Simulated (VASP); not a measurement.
# NaPbBr3 (P1) in VASP: single point with PBEsol

Aim: the single point of NaPbBr3 with PBEsol.

All numbers are computed with VASP 6.6.1; they aren't measurements. Logs are shortened: lines on timing, memory, paths and dates and some standing lists are left out, and cuts for length are marked.

## Step 1: The cell of the first run

The typed cell holds 10 atoms: a = 5.490 Å, b = 5.491 Å, c = 10.790 Å, α = 90.44°, β = 89.55°, γ = 83.17°.

## Step 2: Single point, PBEsol

The input, INCAR:

```
SYSTEM = NaPbBr3
PREC = Accurate
ENCUT = 520
EDIFF = 1E-6
ISMEAR = -1
SIGMA = 0.05
LREAL = .FALSE.
LASPH = .TRUE.
NELM = 80
ALGO = Normal
ISIF = 2
LWAVE = .FALSE.
LCHARG = .FALSE.
GGA = PS
NBANDS = 53
```

The input, KPOINTS:

```
regular mesh
0
G
  4 4 2
  0 0 0
```

The input, POSCAR:

```
NaPbBr3
1.0
    5.4803215189      0.3263652858      0.0216019925
    0.3276788236      5.4815598441     -0.0224311277
    0.0452668497     -0.0421913890     10.7896806470
Na Pb Br
2 2 6
Direct
    0.0356183406      0.0571366289      0.0378016038
   -0.0520461046     -0.0306334719      0.5379680910
    0.4796084468      0.4830292547      0.2512898923
    0.5220685487      0.5251150098      0.7511427743
    0.5172306632      0.2280381196     -0.0085567050
    0.3006559323      0.0021216449      0.3109244504
   -0.0397461912      0.5740183640      0.1490737319
    0.7772307977      0.4876713800      0.4914151318
    0.4310746210      0.0444830805      0.6491334683
    0.0028734602      0.7042163280      0.8109413571
```

Potentials or basis: VASP PAW PBE potentials, release 64 (Na_pv, Pb_d, Br).

The run is started by

```
$ cat potpaw_PBE.64/Na_pv/POTCAR potpaw_PBE.64/Pb_d/POTCAR potpaw_PBE.64/Br/POTCAR > POTCAR
$ mpirun -np 1 vasp_std > vasp.out
```

OUTCAR:

```text
SYSTEM = NaPbBr3
   PREC = Accurate
   ENCUT = 520
   EDIFF = 1E-6
   ISMEAR = -1
   LREAL = .FALSE.
   LASPH = .TRUE.
   NELM = 80
   ISIF = 2
   GGA = PS

 ion  position               nearest neighbor table
   1  0.036  0.057  0.038-
   2  0.948  0.969  0.538-
   3  0.480  0.483  0.251-   7 2.95   6 2.97   6 3.00   7 3.05   8 3.08   5 3.12
   4  0.522  0.525  0.751-   9 2.95  10 2.97  10 3.00   9 3.05   5 3.08   8 3.12
   5  0.517  0.228  0.991-   4 3.08   3 3.12
   6  0.301  0.002  0.311-   3 2.97   3 3.00
   7  0.960  0.574  0.149-   3 2.95   3 3.05
   8  0.777  0.488  0.491-   3 3.08   4 3.12
   9  0.431  0.044  0.649-   4 2.95   4 3.05
  10  0.003  0.704  0.811-   4 2.97   4 3.00

  LATTYP: Found a triclinic cell.
 ALAT       =     5.4900733052
 B/A-ratio  =     1.4961001897
 C/A-ratio  =     1.9653395307
 COS(alpha) =     0.0001006418
 COS(beta)  =     0.0078900823
 COS(gamma) =     0.7478896516

  Lattice vectors:

 A1 = (   5.4803215189,   0.3263652858,   0.0216019925)
 A2 = (   5.8080003425,   5.8079251299,  -0.0008291352)
 A3 = (   0.0452668497,  -0.0421913890,  10.7896806470)

Analysis of symmetry for initial positions (statically):
=====================================================================
 Subroutine PRICEL returns:
 Original cell was already a primitive cell.

 Routine SETGRP: Setting up the symmetry group for a
 triclinic supercell.

 Subroutine GETGRP returns: Found  1 space group operations
 (whereof  1 operations were pure point group operations)
 out of a pool of  2 trial point group operations.

The static configuration has the point symmetry C_1 .

Analysis of symmetry for dynamics (positions and initial velocities):
=====================================================================
 Subroutine PRICEL returns:
 Original cell was already a primitive cell.

 Routine SETGRP: Setting up the symmetry group for a
 triclinic supercell.

 Subroutine GETGRP returns: Found  1 space group operations
 (whereof  1 operations were pure point group operations)
 out of a pool of  2 trial point group operations.

The dynamic configuration has the point symmetry C_1 .

[... 109 lines left out ...]
   EDIFF  = 0.1E-05   stopping-criterion for ELM
   LREAL  =      F    real-space projection
   EDIFFG = 0.1E-04   stopping-criterion for IOM
   NSW    =      0    number of steps for IOM
   IBRION =     -1    ionic relax: 0-MD 1-quasi-New 2-CG
   NFREE  =      0    steps in history (QN), initial steepest desc. (CG)
   ISIF   =      2    stress and relaxation
   ISYM   =      2    0-nonsym 1-usesym 2-fastsym
   POTIM  = 0.5000    time-step for ionic-motion
   TEBEG  =    0.0;   TEEND  =   0.0 temperature during run
   PSTRESS=    0.0 pullay stress
   NELECT =      84.0000    total number of electrons
   NUPDOWN=      -1.0000    fix difference up-down
   EMIN   =  10.00;   EMAX   =-10.00  energy-range for DOS
   EFERMI =   0.00;   METHOD = LEGACY
   ISMEAR =    -1;   SIGMA  =   0.05  broadening in eV -4-tet -1-fermi 0-gaus
   EFERMI_NEDOS =   21; number of points for ismear=-14 and -15
   IALGO  =     38    algorithm
   IMIX   =      4    mixing-type and parameters
     AMIX     =   0.40;   BMIX     =  1.00
     AMIX_MAG =   1.60;   BMIX_MAG =  1.00
  volume/ion in A,a.u.               =      32.30       217.95
  Fermi-wavevector in a.u.,A,eV,Ry     =   1.045000  1.974764 14.857901  1.092025
  Thomas-Fermi vector in A             =   2.179777
   LORBIT       =      0    0 simple, 1 ext, 2 COOP (PROOUT), +10 PAW based schemes
   GGA     = PS    functional components
   LHFCALC =     F    Hartree Fock is set to
   AEXX    =    0.0000 exact exchange contribution
   IVDW    =     0    specifies the selected vdW correction
   LEPSILON=     F    determine dielectric tensor
   LRPA    =     F    only Hartree local field effects (RPA)
 non-spin polarized calculation
  energy-cutoff  :      520.00
  volume of cell :      322.96
 maximum number of plane-waves:      8734
 NGX is ok and might be reduce to    42
   NGX = 21   NGY = 21   NGZ = 41

 number of electron      83.9999988 magnetization

 Free energy of the ion-electron system (eV)
  ---------------------------------------------------
  ext. energy  EPLUGINS =         0.00000000
  ---------------------------------------------------
  free energy    TOTEN  =       -32.74943426 eV

  energy without entropy =      -32.74943426  energy(sigma->0) =      -32.74943426

 E-fermi :   1.8017     XC(G=0):  -8.1364

 val. band max:        0.6975962408   @ k =   0.5000   0.5000   0.0000
 cond. band min:       3.4601958611   @ k =   0.0000   0.2500  -0.0000
 fundamental gap:      2.7625996203
 Fermi energy:         1.8017376282

 k-point     1 :       0.0000    0.0000    0.0000
  band No.  band energies     occupation
      1     -21.7211      2.00000
      2     -21.7203      2.00000
      3     -21.7132      2.00000
      4     -21.7125      2.00000
      5     -21.6958      2.00000
      6     -21.6951      2.00000
[... 1109 lines left out ...]
     52       7.8501      0.00000
     53       8.2023      0.00000

------------------------ aborting loop because EDIFF is reached ----------------------------------------

  FORCE on cell =-STRESS in cart. coord.  units (eV):
  Direction    XX          YY          ZZ          XY          YZ          ZX
  --------------------------------------------------------------------------------------
  -------------------------------------------------------------------------------------
  Total        0.0114175      0.0131015     -0.0091943      0.0087178      0.0088814     -0.0058577
  in kB        0.0566402      0.0649945     -0.0456117      0.0432478      0.0440591     -0.0290589
  external PRESSURE =       0.0253410 kB  Pullay stress =       0.0000000 kB

 VOLUME and BASIS-vectors are now :
 -----------------------------------------------------------------------------
  energy-cutoff  :      520.00
  volume of cell :      322.96
      direct lattice vectors                 reciprocal lattice vectors
     5.480321519  0.326365286  0.021601993     0.183126359 -0.010950318 -0.000811105
     0.327678824  5.481559844 -0.022431128    -0.010906113  0.183084891  0.000761681
     0.045266850 -0.042191389 10.789680647    -0.000389310  0.000402547  0.092684356

 POSITION                                       TOTAL-FORCE (eV/Angst)
 -----------------------------------------------------------------------------------
      0.21563      0.32323      0.40736         0.000898     -0.001879     -0.000271
      5.53709      5.60032      5.80324         0.002571     -0.001819     -0.002232
      2.79806      2.79368      2.71086         0.000434      0.001238     -0.000534
      3.06717      3.01714      8.10409        -0.002140      0.001524      0.003599
      2.95419      1.37698     10.70341         0.000629      0.001271     -0.001375
      1.66246      0.09664      3.36122        -0.001501     -0.000646     -0.000520
      5.45734      3.45362      1.61633         0.000244     -0.000274      0.002446
      4.44152      2.90613      5.30806        -0.001229     -0.000597     -0.000761
      2.40639      0.35714      7.01226         0.000172      0.000556      0.001185
      0.28321      3.82693      8.73406        -0.000077      0.000626     -0.001537
 -----------------------------------------------------------------------------------
    total drift:                                0.000208      0.000081     -0.000224

  FREE ENERGIE OF THE ION-ELECTRON SYSTEM (eV)
  ---------------------------------------------------
  free  energy   TOTEN  =       -32.7494342599 eV

  energy  without entropy=      -32.7494342599  energy(sigma->0) =      -32.74943426
```

OSZICAR:

```text
N       E                     dE             d eps       ncg     rms          rms(c)
DAV:   1     0.895307031249E+03    0.89531E+03   -0.36275E+04  2120   0.156E+03
DAV:   2     0.106892839538E+03   -0.78841E+03   -0.75635E+03  2260   0.395E+02
DAV:   3    -0.268946175334E+02   -0.13379E+03   -0.13112E+03  2717   0.180E+02
DAV:   4    -0.338123157576E+02   -0.69177E+01   -0.68733E+01  2528   0.454E+01
DAV:   5    -0.340490480549E+02   -0.23673E+00   -0.23652E+00  2808   0.909E+00    0.626E+00
DAV:   6    -0.328422716589E+02    0.12068E+01   -0.14043E+00  3160   0.138E+01    0.367E+00
DAV:   7    -0.327377970684E+02    0.10447E+00   -0.12081E+00  3064   0.523E+00    0.134E+00
DAV:   8    -0.327462175010E+02   -0.84204E-02   -0.19270E-01  2740   0.289E+00    0.484E-01
DAV:   9    -0.327473586040E+02   -0.11411E-02   -0.23067E-02  2979   0.996E-01    0.133E-01
DAV:  10    -0.327483448696E+02   -0.98627E-03   -0.27617E-03  2617   0.275E-01    0.786E-02
DAV:  11    -0.327493791832E+02   -0.10343E-02   -0.10515E-03  2586   0.136E-01    0.242E-02
DAV:  12    -0.327494058093E+02   -0.26626E-04   -0.94145E-05  2824   0.611E-02    0.112E-02
DAV:  13    -0.327494337529E+02   -0.27944E-04   -0.38689E-05  2290   0.274E-02    0.524E-03
DAV:  14    -0.327494342599E+02   -0.50703E-06   -0.27432E-06  2144   0.910E-03
   1 F= -.32749434E+02 E0= -.32749434E+02  d E =-.234274E-10
```

stdout:

```text
POSCAR found type information on POSCAR NaPbBr
 POSCAR found :  3 types and      10 ions
 scaLAPACK will be used
 -----------------------------------------------------------------------------
|                                                                             |
|                                                                             |
|     You enforced a specific xc type in the INCAR file but a different       |
|     I HOPE YOU KNOW WHAT YOU ARE DOING!                                     |
|                                                                             |
 -----------------------------------------------------------------------------

 LDA part: xc-table for (Slater+PW92), standard interpolation
 POSCAR, INCAR and KPOINTS ok, starting setup
 FFT: planning ... GRIDC
 FFT: planning ... GRID_SOFT
 FFT: planning ... GRID
 WAVECAR not read
 entering main loop
```

Run time: 4.4 min. Hardware: 1 thread of AMD EPYC 7R13 (Zen 3), shared host; peak memory 0.48 GiB.

Results:

| Item | Value |
| --- | --- |
| Free energy | -32.7494 eV |
| Pressure | 0.0 GPa |
| Largest force | 0.004 eV/Å |
| Band gap on the k mesh | 2.76 eV (least direct gap 3.07 eV) |

Forces on the atoms (eV/Å):
```
Na   0.001 -0.002  0.000
Na   0.003 -0.002 -0.002
Pb   0.000  0.001 -0.001
Pb  -0.002  0.002  0.004
Br   0.001  0.001 -0.001
Br  -0.002 -0.001 -0.001
Br   0.000  0.000  0.002
Br  -0.001 -0.001 -0.001
Br   0.000  0.001  0.001
Br   0.000  0.001 -0.002
```

Caveat: the PAW data sets were made with another functional, which shifts forces and pressure a little; spin-orbit coupling is left out, which moves the levels of the heavy elements.
